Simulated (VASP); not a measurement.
# SnGeSe3 (R3m) in VASP: single point with PBE

Aim: the single point of SnGeSe3 with PBE.

Program: VASP 6.6.1. These are calculated values, not measurements. Logs are shortened: lines on timing, memory, paths and dates and some standing lists are left out, and cuts for length are marked.

## (1) The cell of the first run

The structure is trigonal, space group R3m (No. 160). The conventional cell has a = 3.953 Å, b = 3.953 Å, c = 28.221 Å, α = 90.00°, β = 90.00°, γ = 120.00°. Sn (site symmetry 3m) has 6 Se at 2.76 to 2.80 Å within 3.6 Å. Within 3.5 Å of Ge (site symmetry 3m) lie 6 Se at 2.63 to 3.07 Å. Se (site symmetry 3m) has 3 Sn at 2.76 Å and 3 Se at 3.68 Å within 3.7 Å. Within 3.5 Å of Se (site symmetry 3m) lie 3 Ge at 2.63 Å. Within 3.7 Å of Se (site symmetry 3m) lie 3 Sn at 2.80 Å and 3 Ge at 3.07 Å.

## (2) Single point, PBE

File INCAR:

```
SYSTEM = SnGeSe3
PREC = Accurate
ENCUT = 500
EDIFF = 1E-6
ISMEAR = 0
SIGMA = 0.15
LREAL = .False.
LASPH = .True.
NELM = 120
ALGO = Normal
ISIF = 2
LWAVE = .False.
LCHARG = .False.
GGA = PE
NBANDS = 31
GGA_COMPAT = .False.
```

File KPOINTS:

```
regular mesh
0
Gamma
  4 4 4
  0 0 0
```

File POSCAR:

```
SnGeSe3
1.0
    1.9764694833      1.1411151882      9.4071250087
   -1.9764694833      1.1411151882      9.4071250087
    0.0000000000     -2.2822303765      9.4071250087
Sn Ge Se
1 1 3
Direct
    0.6037794609      0.6037794609      0.6037794609
    0.4007658898      0.4007658898      0.4007658898
    0.2157184918      0.2157184918      0.2157184918
    0.7802639576      0.7802639576      0.7802639576
   -0.0055278001     -0.0055278001     -0.0055278001
```

Potentials or basis: VASP PAW PBE potentials, release 64 (Sn_d, Ge_d, Se).

Run with:

```bash
$ cat potpaw_PBE.64/Sn_d/POTCAR potpaw_PBE.64/Ge_d/POTCAR potpaw_PBE.64/Se/POTCAR > POTCAR
$ mpirun -np 1 vasp_std > vasp.out
```

OUTCAR:

```text
SYSTEM = SnGeSe3
   PREC = Accurate
   ENCUT = 500
   EDIFF = 1E-6
   ISMEAR = 0
   LREAL = .False.
   LASPH = .True.
   NELM = 120
   ISIF = 2
   GGA = PE

 ion  position               nearest neighbor table
   1  0.604  0.604  0.604-   3 2.76   3 2.76   3 2.76   5 2.80   5 2.80   5 2.80
   2  0.401  0.401  0.401-   4 2.63   4 2.63   4 2.63
   3  0.216  0.216  0.216-   1 2.76   1 2.76   1 2.76
   4  0.780  0.780  0.780-   2 2.63   2 2.63   2 2.63
   5  0.994  0.994  0.994-   1 2.80   1 2.80   1 2.80

  LATTYP: Found a trigonal (rhomboedric) cell.
 ALAT       =     9.6800091126
 COS(alpha) =     0.9166206146

  Lattice vectors:

 A1 = (   1.9764694833,   1.1411151882,   9.4071250087)
 A2 = (  -1.9764694833,   1.1411151882,   9.4071250087)
 A3 = (   0.0000000000,  -2.2822303765,   9.4071250087)

Analysis of symmetry for initial positions (statically):
=====================================================================
 Subroutine PRICEL returns:
 Original cell was already a primitive cell.

 Routine SETGRP: Setting up the symmetry group for a
 trigonal (rhombohedral) supercell.

 Subroutine GETGRP returns: Found  6 space group operations
 (whereof  6 operations were pure point group operations)
 out of a pool of 12 trial point group operations.

The static configuration has the point symmetry C_3v.

Analysis of symmetry for dynamics (positions and initial velocities):
=====================================================================
 Subroutine PRICEL returns:
 Original cell was already a primitive cell.

 Routine SETGRP: Setting up the symmetry group for a
 trigonal (rhombohedral) supercell.

 Subroutine GETGRP returns: Found  6 space group operations
 (whereof  6 operations were pure point group operations)
 out of a pool of 12 trial point group operations.

The dynamic configuration has the point symmetry C_3v.

 Subroutine INISYM returns: Found  6 space group operations
 (whereof  6 operations are pure point group operations),
 and found     1 'primitive' translations

----------------------------------------------------------------------------------------

                                     Primitive cell

  volume of cell :     127.2998

  direct lattice vectors                    reciprocal lattice vectors
     1.976469483  1.141115188  9.407125009     0.252976332  0.146055953  0.035434135
    -1.976469483  1.141115188  9.407125009    -0.252976332  0.146055953  0.035434135
     0.000000000 -2.282230376  9.407125009     0.000000000 -0.292111907  0.035434135

  length of vectors
     9.680009113  9.680009113  9.680009113     0.294253197  0.294253197  0.294253197

  position of ions in fractional coordinates (direct lattice)
     0.603779461  0.603779461  0.603779461
     0.400765890  0.400765890  0.400765890
     0.215718492  0.215718492  0.215718492
     0.780263958  0.780263958  0.780263958
     0.994472200  0.994472200  0.994472200

  ion indices of the primitive-cell ions
   primitive index   ion index
                 1           1
                 2           2
                 3           3
                 4           4
                 5           5

----------------------------------------------------------------------------------------

 KPOINTS: regular mesh

Automatic generation of k-mesh.
 Grid dimensions read from file:
 generate k-points for:    4    4    4

 Generating k-lattice:

  Cartesian coordinates                     Fractional coordinates (reciprocal lattice)
     0.063244083  0.036513988  0.008858534     0.250000000  0.000000000  0.000000000
    -0.063244083  0.036513988  0.008858534     0.000000000  0.250000000  0.000000000
     0.000000000 -0.073027977  0.008858534     0.000000000  0.000000000  0.250000000

  Length of vectors
     0.073563299  0.073563299  0.073563299

  Shift w.r.t. Gamma in fractional coordinates (k-lattice)
     0.000000000  0.000000000  0.000000000

 Subroutine IBZKPT returns following result:
 ===========================================

 Found     13 irreducible k-points:

 Following reciprocal coordinates:
            Coordinates               Weight
  0.000000  0.000000  0.000000      1.000000
  0.250000 -0.000000  0.000000      6.000000
  0.500000 -0.000000  0.000000      3.000000
  0.250000  0.250000  0.000000      6.000000
  0.500000  0.250000  0.000000     12.000000
 -0.250000  0.250000  0.000000      6.000000
  0.500000  0.500000  0.000000      3.000000
  0.250000  0.250000  0.250000      2.000000
  0.500000  0.250000  0.250000      6.000000
 -0.250000  0.250000  0.250000      6.000000
  0.500000  0.500000  0.250000      6.000000
 -0.250000  0.500000  0.250000      6.000000
  0.500000  0.500000  0.500000      1.000000
   k-points           NKPTS =     13   k-points in BZ     NKDIM =     13   number of bands    NBANDS=     31
   number of dos      NEDOS =    301   number of ions     NIONS =      5
   total plane-waves  NPLWV = 373248
   dimension x,y,z NGX =    72 NGY =   72 NGZ =   72
   dimension x,y,z NGXF=   144 NGYF=  144 NGZF=  144
   ions per type =               1   1   3
   NGX,Y,Z   is equivalent  to a cutoff of  12.37, 12.37, 12.37 a.u.
   NGXF,Y,Z  is equivalent  to a cutoff of  24.73, 24.73, 24.73 a.u.
 SYSTEM =  SnGeSe3
   PREC   = accura    normal or accurate (medium, high low for compatibility)
   ISTART =      0    job   : 0-new  1-cont  2-samecut
   ICHARG =      2    charge: 1-file 2-atom 10-const
   ISPIN  =      1    spin polarized calculation?
   LNONCOLLINEAR =      F non collinear calculations
   LSORBIT =      F    spin-orbit coupling
   LASPH  =      T    aspherical Exc in radial PAW
   ENCUT  =  500.0 eV  36.75 Ry    6.06 a.u.  17.65 17.65 17.65*2*pi/ulx,y,z
   NELM   =    120;   NELMIN=  2; NELMDL= -5     # of ELM steps
   EDIFF  = 0.1E-05   stopping-criterion for ELM
   LREAL  =      F    real-space projection
   EDIFFG = 0.1E-04   stopping-criterion for IOM
   NSW    =      0    number of steps for IOM
   IBRION =     -1    ionic relax: 0-MD 1-quasi-New 2-CG
   NFREE  =      0    steps in history (QN), initial steepest desc. (CG)
   ISIF   =      2    stress and relaxation
   ISYM   =      2    0-nonsym 1-usesym 2-fastsym
   POTIM  = 0.5000    time-step for ionic-motion
   TEBEG  =    0.0;   TEEND  =   0.0 temperature during run
   PSTRESS=    0.0 pullay stress
   NELECT =      46.0000    total number of electrons
   NUPDOWN=      -1.0000    fix difference up-down
   EMIN   =  10.00;   EMAX   =-10.00  energy-range for DOS
   EFERMI =   0.00;   METHOD = LEGACY
   ISMEAR =     0;   SIGMA  =   0.15  broadening in eV -4-tet -1-fermi 0-gaus
   EFERMI_NEDOS =   21; number of points for ismear=-14 and -15
   IALGO  =     38    algorithm
   IMIX   =      4    mixing-type and parameters
     AMIX     =   0.40;   BMIX     =  1.00
     AMIX_MAG =   1.60;   BMIX_MAG =  1.00
  volume/ion in A,a.u.               =      25.46       171.81
  Fermi-wavevector in a.u.,A,eV,Ry     =   1.166053  2.203520 18.499555  1.359679
  Thomas-Fermi vector in A             =   2.302571
   LORBIT       =      0    0 simple, 1 ext, 2 COOP (PROOUT), +10 PAW based schemes
   GGA     = PE    functional components
   LHFCALC =     F    Hartree Fock is set to
   AEXX    =    0.0000 exact exchange contribution
   IVDW    =     0    specifies the selected vdW correction
   LEPSILON=     F    determine dielectric tensor
   LRPA    =     F    only Hartree local field effects (RPA)
 non-spin polarized calculation
 Gauss-broadening in eV      SIGMA  =   0.15
  energy-cutoff  :      500.00
  volume of cell :      127.30
 maximum number of plane-waves:      3240
 NGX is ok and might be reduce to    72
   NGX = 35   NGY = 35   NGZ = 35

 number of electron      46.0000004 magnetization

 Free energy of the ion-electron system (eV)
  ---------------------------------------------------
  ext. energy  EPLUGINS =         0.00000000
  ---------------------------------------------------
  free energy    TOTEN  =       -20.28990675 eV

  energy without entropy =      -20.28684411  energy(sigma->0) =      -20.28837543

 E-fermi :   4.2922     XC(G=0):  -9.5219

 val. band max:        4.2095352039   @ k =   0.5000   0.5000   0.5000
 cond. band min:       4.4659588799   @ k =   0.5000   0.5000   0.0000
 fundamental gap:      0.2564236760
 Fermi energy:         4.2921741477

 k-point     1 :       0.0000    0.0000    0.0000
  band No.  band energies     occupation
      1     -20.1202      2.00000
      2     -20.1202      2.00000
      3     -20.1081      2.00000
      4     -20.1081      2.00000
      5     -20.1073      2.00000
      6     -17.4961      2.00000
[... 23 lines left out ...]
     30       8.2400      0.00000
     31      11.0223      0.00000

 k-point     2 :       0.2500   -0.0000    0.0000
  band No.  band energies     occupation
      1     -20.1227      2.00000
      2     -20.1178      2.00000
      3     -20.1095      2.00000
      4     -20.1077      2.00000
      5     -20.1052      2.00000
      6     -17.5145      2.00000
[... 23 lines left out ...]
     30       9.3927      0.00000
     31       9.9683      0.00000

 k-point     3 :       0.5000   -0.0000    0.0000
  band No.  band energies     occupation
      1     -20.1253      2.00000
      2     -20.1160      2.00000
      3     -20.1107      2.00000
      4     -20.1067      2.00000
      5     -20.1030      2.00000
      6     -17.5346      2.00000
[... 23 lines left out ...]
     30       9.9769      0.00000
     31      10.0468      0.00000

 k-point     4 :       0.2500    0.2500    0.0000
  band No.  band energies     occupation
      1     -20.1227      2.00000
      2     -20.1178      2.00000
      3     -20.1095      2.00000
      4     -20.1077      2.00000
      5     -20.1052      2.00000
      6     -17.5145      2.00000
[... 261 lines left out ...]
     30       9.2158      0.00000
     31       9.7635      0.00000

 k-point    12 :      -0.2500    0.5000    0.2500
  band No.  band energies     occupation
      1     -20.1235      2.00000
      2     -20.1175      2.00000
      3     -20.1096      2.00000
      4     -20.1079      2.00000
      5     -20.1033      2.00000
      6     -17.5203      2.00000
[... 23 lines left out ...]
     30      10.2305      0.00000
     31      10.5147      0.00000

 k-point    13 :       0.5000    0.5000    0.5000
  band No.  band energies     occupation
      1     -20.1202      2.00000
      2     -20.1202      2.00000
      3     -20.1081      2.00000
      4     -20.1081      2.00000
      5     -20.1073      2.00000
      6     -17.4961      2.00000
[... 23 lines left out ...]
     30       8.0093      0.00000
     31      11.0945      0.00000

------------------------ aborting loop because EDIFF is reached ----------------------------------------

  FORCE on cell =-STRESS in cart. coord.  units (eV):
  Direction    XX          YY          ZZ          XY          YZ          ZX
  --------------------------------------------------------------------------------------
  -------------------------------------------------------------------------------------
  Total        0.0748992      0.0748992      0.0824294      0.0000000     -0.0000000      0.0000000
  in kB        0.9426705      0.9426705      1.0374453      0.0000000     -0.0000000      0.0000000
  external PRESSURE =       0.9742621 kB  Pullay stress =       0.0000000 kB

 VOLUME and BASIS-vectors are now :
 -----------------------------------------------------------------------------
  energy-cutoff  :      500.00
  volume of cell :      127.30
      direct lattice vectors                 reciprocal lattice vectors
     1.976469483  1.141115188  9.407125009     0.252976332  0.146055953  0.035434135
    -1.976469483  1.141115188  9.407125009    -0.252976332  0.146055953  0.035434135
     0.000000000 -2.282230376  9.407125009     0.000000000 -0.292111907  0.035434135

 POSITION                                       TOTAL-FORCE (eV/Angst)
 -----------------------------------------------------------------------------------
      0.00000     -0.00000     17.03949         0.000000      0.000000     -0.015148
      0.00000     -0.00000     11.31016         0.000000      0.000000     -0.039535
      0.00000     -0.00000      6.08787         0.000000      0.000000     -0.010796
      0.00000     -0.00000     22.02012         0.000000     -0.000000      0.039511
      0.00000     -0.00000     28.06537         0.000000     -0.000000      0.025967
 -----------------------------------------------------------------------------------
    total drift:                               -0.000000     -0.000000     -0.001304

  FREE ENERGIE OF THE ION-ELECTRON SYSTEM (eV)
  ---------------------------------------------------
  free  energy   TOTEN  =       -20.2899067548 eV

  energy  without entropy=      -20.2868441058  energy(sigma->0) =      -20.28837543
```

Run time: 4.4 min. Hardware: 1 thread of Intel Xeon 8481C, shared host; peak memory 0.72 GiB.

What came out:

```
Free energy            : -20.2899 eV
Pressure               : 0.1 GPa
Largest force          : 0.040 eV/Å
Band gap on the k mesh : 0.26 eV (least direct gap 0.68 eV)
```

Forces in eV/Å, atoms in the order of the input:
```
Sn   0.000  0.000 -0.015
Ge   0.000  0.000 -0.040
Se   0.000  0.000 -0.011
Se   0.000  0.000  0.040
Se   0.000  0.000  0.026
```

Caveat: the k points lie up to 0.46 Å⁻¹ apart; semilocal functionals underestimate gaps, and a narrow one can read as zero; spin-orbit coupling is left out, which moves the levels of the heavy elements.
